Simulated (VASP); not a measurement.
# ZnSe (P1) in VASP: single point with PBEsol

Aim: the single point of ZnSe with PBEsol.

All numbers are computed with VASP 6.6.1; they aren't measurements. Logs are shortened: lines on timing, memory, paths and dates and some standing lists are left out, and cuts for length are marked.

## (1) The cell of the first run

The typed cell holds 8 atoms: a = 7.966 Å, b = 7.965 Å, c = 3.985 Å, α = 60.01°, β = 59.97°, γ = 60.02°.

## (2) Single point, PBEsol

File INCAR:

```
PREC = Accurate
ENCUT = 520
EDIFF = 1E-6
ISMEAR = -1
SIGMA = 0.05
LREAL = False
LASPH = True
NELM = 100
ALGO = Normal
ISIF = 2
LWAVE = False
LCHARG = True
GGA = PS
LELF = True
LVHAR = True
NBANDS = 46
```

File KPOINTS:

```
regular mesh
0
Gamma
  6 6 6
```

File POSCAR:

```
ZnSe
1.0
    0.0009993484      5.6362046050      5.6299082901
    5.6337333597     -0.0002181745      5.6310871263
    2.8168831358      2.8186928680     -0.0001062463
Zn Se
4 4
Direct
   -0.0002389748     -0.0010142988     -0.0032239707
   -0.0009363194      0.4989098217     -0.0031424761
    0.4998053203     -0.0011902886     -0.0053210713
    0.4989360550      0.4988761112     -0.0031013317
    0.3741388124      0.3737994950      0.7465189543
    0.3747139324      0.8738819571      0.7449910599
    0.8740674200      0.3739945691      0.7468317298
    0.8747895942      0.8739120375      0.7465441866
```

Potentials or basis: VASP PAW PBE potentials, release 64 (Zn, Se).

Started as:

```sh
cat potpaw_PBE.64/Zn/POTCAR potpaw_PBE.64/Se/POTCAR > POTCAR
mpirun -np 1 vasp_std > vasp.out
```

OUTCAR:

```text
PREC = Accurate
   ENCUT = 520
   EDIFF = 1E-6
   ISMEAR = -1
   LREAL = False
   LASPH = True
   NELM = 100
   ISIF = 2
   GGA = PS

 ion  position               nearest neighbor table
   1  1.000  0.999  0.997-   6 2.44   8 2.44   7 2.44   8 2.44
   2  0.999  0.499  0.997-   7 2.44   5 2.44   7 2.44   8 2.44
   3  0.500  0.999  0.995-   6 2.44   8 2.44   5 2.44   6 2.44
   4  0.499  0.499  0.997-   5 2.44   6 2.44   7 2.44   5 2.44
   5  0.374  0.374  0.747-   4 2.44   2 2.44   3 2.44   4 2.44
   6  0.375  0.874  0.745-   3 2.44   1 2.44   4 2.44   3 2.44
   7  0.874  0.374  0.747-   2 2.44   2 2.44   1 2.44   4 2.44
   8  0.875  0.874  0.747-   3 2.44   1 2.44   2 2.44   1 2.44

  LATTYP: Found a triclinic cell.
 ALAT       =     7.9654311773
 B/A-ratio  =     0.5002810427
 C/A-ratio  =     0.8658303525
 COS(alpha) =     0.0003306222
 COS(beta)  =     0.2883128595
 COS(gamma) =     0.4999185924

  Lattice vectors:

 A1 = (   5.6337333597,  -0.0002181745,   5.6310871263)
 A2 = (   2.8168831358,   2.8186928680,  -0.0001062463)
 A3 = (  -2.8158837874,   2.8175117370,   5.6300145364)

Analysis of symmetry for initial positions (statically):
=====================================================================
 Subroutine PRICEL returns:
 Original cell was already a primitive cell.

 Routine SETGRP: Setting up the symmetry group for a
 triclinic supercell.

 Subroutine GETGRP returns: Found  1 space group operations
 (whereof  1 operations were pure point group operations)
 out of a pool of  2 trial point group operations.

The static configuration has the point symmetry C_1 .

Analysis of symmetry for dynamics (positions and initial velocities):
=====================================================================
 Subroutine PRICEL returns:
 Original cell was already a primitive cell.

 Routine SETGRP: Setting up the symmetry group for a
 triclinic supercell.

 Subroutine GETGRP returns: Found  1 space group operations
 (whereof  1 operations were pure point group operations)
 out of a pool of  2 trial point group operations.

The dynamic configuration has the point symmetry C_1 .

 Subroutine INISYM returns: Found  1 space group operations
 (whereof  1 operations are pure point group operations),
 and found     1 'primitive' translations

----------------------------------------------------------------------------------------

                                     Primitive cell

  volume of cell :     178.7947

  direct lattice vectors                    reciprocal lattice vectors
     0.000999348  5.636204605  5.629908290    -0.088773908  0.088720259  0.088819064
     5.633733360 -0.000218174  5.631087126     0.088758673 -0.088698340  0.088781782
     2.816883136  2.818692868 -0.000106246     0.177517487  0.177364168 -0.177594037

  length of vectors
     7.966346133  7.965431177  3.984954215     0.153756032  0.153713052  0.307425029

  position of ions in fractional coordinates (direct lattice)
     0.999761025  0.998985701  0.996776029
     0.999063681  0.498909822  0.996857524
     0.499805320  0.998809711  0.994678929
     0.498936055  0.498876111  0.996898668
     0.374138812  0.373799495  0.746518954
     0.374713932  0.873881957  0.744991060
     0.874067420  0.373994569  0.746831730
     0.874789594  0.873912037  0.746544187

  ion indices of the primitive-cell ions
   primitive index   ion index
                 1           1
                 2           2
                 3           3
                 4           4
                 5           5
                 6           6
                 7           7
                 8           8

----------------------------------------------------------------------------------------

 KPOINTS: regular mesh

Automatic generation of k-mesh.
 Grid dimensions read from file:
 generate k-points for:    6    6    6

 Generating k-lattice:

  Cartesian coordinates                     Fractional coordinates (reciprocal lattice)
    -0.014795651  0.014786710  0.014803177     0.166666667  0.000000000  0.000000000
     0.014793112 -0.014783057  0.014796964     0.000000000  0.166666667  0.000000000
     0.029586248  0.029560695 -0.029599006     0.000000000  0.000000000  0.166666667

  Length of vectors
     0.025626005  0.025618842  0.051237505

  Shift w.r.t. Gamma in fractional coordinates (k-lattice)
     0.000000000  0.000000000  0.000000000

 Subroutine IBZKPT returns following result:
 ===========================================

 Found    112 irreducible k-points:

 Following reciprocal coordinates:
            Coordinates               Weight
  0.000000  0.000000  0.000000      1.000000
  0.166667  0.000000  0.000000      2.000000
  0.333333  0.000000  0.000000      2.000000
  0.500000  0.000000  0.000000      1.000000
  0.000000  0.166667 -0.000000      2.000000
  0.166667  0.166667  0.000000      2.000000
[... 16 lines left out ...]
  0.333333 -0.000000  0.166667      2.000000
  0.500000  0.000000  0.166667      2.000000
 [... further k-points ...]
   k-points           NKPTS =    112   k-points in BZ     NKDIM =    112   number of bands    NBANDS=     46
   number of dos      NEDOS =    301   number of ions     NIONS =      8
   total plane-waves  NPLWV = 108000
   dimension x,y,z NGX =    60 NGY =   60 NGZ =   30
   dimension x,y,z NGXF=   120 NGYF=  120 NGZF=   60
   ions per type =               4   4
   NGX,Y,Z   is equivalent  to a cutoff of  12.52, 12.52, 12.52 a.u.
   NGXF,Y,Z  is equivalent  to a cutoff of  25.04, 25.05, 25.03 a.u.
 SYSTEM =  unknown system
   PREC   = accura    normal or accurate (medium, high low for compatibility)
   ISTART =      0    job   : 0-new  1-cont  2-samecut
   ICHARG =      2    charge: 1-file 2-atom 10-const
   ISPIN  =      1    spin polarized calculation?
   LNONCOLLINEAR =      F non collinear calculations
   LSORBIT =      F    spin-orbit coupling
   LASPH  =      T    aspherical Exc in radial PAW
   ENCUT  =  520.0 eV  38.22 Ry    6.18 a.u.  14.81 14.81  7.41*2*pi/ulx,y,z
   NELM   =    100;   NELMIN=  2; NELMDL= -5     # of ELM steps
   EDIFF  = 0.1E-05   stopping-criterion for ELM
   LREAL  =      F    real-space projection
[... 7 lines left out ...]
   TEBEG  =    0.0;   TEEND  =   0.0 temperature during run
   PSTRESS=    0.0 pullay stress
   NELECT =      72.0000    total number of electrons
   NUPDOWN=      -1.0000    fix difference up-down
   EMIN   =  10.00;   EMAX   =-10.00  energy-range for DOS
   EFERMI =   0.00;   METHOD = LEGACY
   ISMEAR =    -1;   SIGMA  =   0.05  broadening in eV -4-tet -1-fermi 0-gaus
   EFERMI_NEDOS =   21; number of points for ismear=-14 and -15
   IALGO  =     38    algorithm
   IMIX   =      4    mixing-type and parameters
     AMIX     =   0.40;   BMIX     =  1.00
     AMIX_MAG =   1.60;   BMIX_MAG =  1.00
  volume/ion in A,a.u.               =      22.35       150.82
  Fermi-wavevector in a.u.,A,eV,Ry     =   1.208929  2.284544 19.885040  1.461509
  Thomas-Fermi vector in A             =   2.344522
   LORBIT       =      0    0 simple, 1 ext, 2 COOP (PROOUT), +10 PAW based schemes
   GGA     = PS    functional components
   LHFCALC =     F    Hartree Fock is set to
   AEXX    =    0.0000 exact exchange contribution
   IVDW    =     0    specifies the selected vdW correction
   LEPSILON=     F    determine dielectric tensor
   LRPA    =     F    only Hartree local field effects (RPA)
 non-spin polarized calculation
  energy-cutoff  :      520.00
  volume of cell :      178.79
 maximum number of plane-waves:      4845
   NGX = 29   NGY = 29   NGZ = 15

 number of electron      71.9999994 magnetization

 Free energy of the ion-electron system (eV)
  ---------------------------------------------------
  ext. energy  EPLUGINS =         0.00000000
  ---------------------------------------------------
  free energy    TOTEN  =       -27.09176546 eV

  energy without entropy =      -27.09176534  energy(sigma->0) =      -27.09176540

 E-fermi :   2.3093     XC(G=0):  -9.6086

 val. band max:        1.6464405764   @ k =   0.0000   0.0000   0.0000
 cond. band min:       2.8871582700   @ k =   0.0000   0.0000   0.0000
 fundamental gap:      1.2407176936
 Fermi energy:         2.3093309292

 k-point     1 :       0.0000    0.0000    0.0000
  band No.  band energies     occupation
      1     -11.7597      2.00000
      2     -10.9307      2.00000
      3     -10.9299      2.00000
      4     -10.6476      2.00000
      5      -4.9804      2.00000
      6      -4.9801      2.00000
[... 38 lines left out ...]
     45       7.9395      0.00000
     46       7.9423      0.00000

 k-point     2 :       0.1667    0.0000    0.0000
  band No.  band energies     occupation
      1     -11.7121      2.00000
      2     -10.9956      2.00000
      3     -10.9140      2.00000
      4     -10.6692      2.00000
      5      -4.9789      2.00000
      6      -4.9726      2.00000
[... 38 lines left out ...]
     45       7.6325      0.00000
     46       7.9823      0.00000

 k-point     3 :       0.3333    0.0000    0.0000
  band No.  band energies     occupation
      1     -11.5773      2.00000
      2     -11.1661      2.00000
      3     -10.8671      2.00000
      4     -10.7261      2.00000
      5      -4.9678      2.00000
      6      -4.9524      2.00000
[... 38 lines left out ...]
     45       7.7838      0.00000
     46       8.0456      0.00000

 k-point     4 :       0.5000    0.0000    0.0000
  band No.  band energies     occupation
      1     -11.3810      2.00000
      2     -11.3800      2.00000
      3     -10.7996      2.00000
      4     -10.7985      2.00000
      5      -4.9276      2.00000
      6      -4.9274      2.00000
[... 920 lines left out ...]
     45       8.0211      0.00000
     46       8.0543      0.00000

 k-point    23 :       0.3333   -0.0000    0.1667
  band No.  band energies     occupation
      1     -11.5167      2.00000
      2     -10.9467      2.00000
      3     -10.9461      2.00000
      4     -10.6438      2.00000
      5      -4.9980      2.00000
      6      -4.9256      2.00000
[... 38 lines left out ...]
     45       8.5262      0.00000
     46       8.5558      0.00000

 k-point    24 :       0.5000    0.0000    0.1667
  band No.  band energies     occupation
      1     -11.3690      2.00000
      2     -11.1201      2.00000
      3     -10.9316      2.00000
      4     -10.6637      2.00000
      5      -4.9912      2.00000
      6      -4.8968      2.00000
[... 38 lines left out ...]
     45       8.2020      0.00000
     46       8.3235      0.00000

 [... further k-points ...]

------------------------ aborting loop because EDIFF is reached ----------------------------------------

  FORCE on cell =-STRESS in cart. coord.  units (eV):
  Direction    XX          YY          ZZ          XY          YZ          ZX
  --------------------------------------------------------------------------------------
  -------------------------------------------------------------------------------------
  Total        0.3263165      0.3006104      0.3137687      0.0156178      0.0107000     -0.0134810
  in kB        2.9241186      2.6937664      2.8116776      0.1399511      0.0958823     -0.1208028
  external PRESSURE =       2.8098542 kB  Pullay stress =       0.0000000 kB

 VOLUME and BASIS-vectors are now :
 -----------------------------------------------------------------------------
  energy-cutoff  :      520.00
  volume of cell :      178.79
      direct lattice vectors                 reciprocal lattice vectors
     0.000999348  5.636204605  5.629908290    -0.088773908  0.088720259  0.088819064
     5.633733360 -0.000218174  5.631087126     0.088758673 -0.088698340  0.088781782
     2.816883136  2.818692868 -0.000106246     0.177517487  0.177364168 -0.177594037

 POSITION                                       TOTAL-FORCE (eV/Angst)
 -----------------------------------------------------------------------------------
      8.43682      8.44425     11.25383        -0.001196     -0.005975     -0.001881
      5.61975      8.44065      8.43394         0.000906      0.000424      0.002047
      8.42942      5.62048      8.43814         0.005118      0.003418     -0.000795
      5.61918      5.62195      5.61807        -0.003852     -0.002090      0.004479
      4.20912      4.21285      4.21119         0.002235      0.002786      0.000579
      7.02215      4.21167      7.03043        -0.000335      0.001840     -0.001288
      4.21160      7.03143      7.02684        -0.002799      0.000481     -0.001231
      7.02719      7.03458      9.84598        -0.000077     -0.000884     -0.001909
 -----------------------------------------------------------------------------------
    total drift:                                0.000638      0.000991      0.000995

  FREE ENERGIE OF THE ION-ELECTRON SYSTEM (eV)
  ---------------------------------------------------
  free  energy   TOTEN  =       -27.0917654639 eV

  energy  without entropy=      -27.0917653409  energy(sigma->0) =      -27.09176540
```

Run time: 25 min. Hardware: 1 thread of Oxide Virtual Turin-like, shared host; peak memory 0.78 GiB.

Results:

```yaml
Free_energy: -27.0918 eV
Pressure: 0.3 GPa
Largest_force: 0.006 eV/Å
Band_gap_on_the_k_mesh: 1.24 eV
```

Forces on the atoms (eV/Å):
```
Zn  -0.001 -0.006 -0.002
Zn   0.001  0.000  0.002
Zn   0.005  0.003 -0.001
Zn  -0.004 -0.002  0.004
Se   0.002  0.003  0.001
Se   0.000  0.002 -0.001
Se  -0.003  0.000 -0.001
Se   0.000 -0.001 -0.002
```

Caveat: the PAW data sets were made with another functional, which shifts forces and pressure a little.
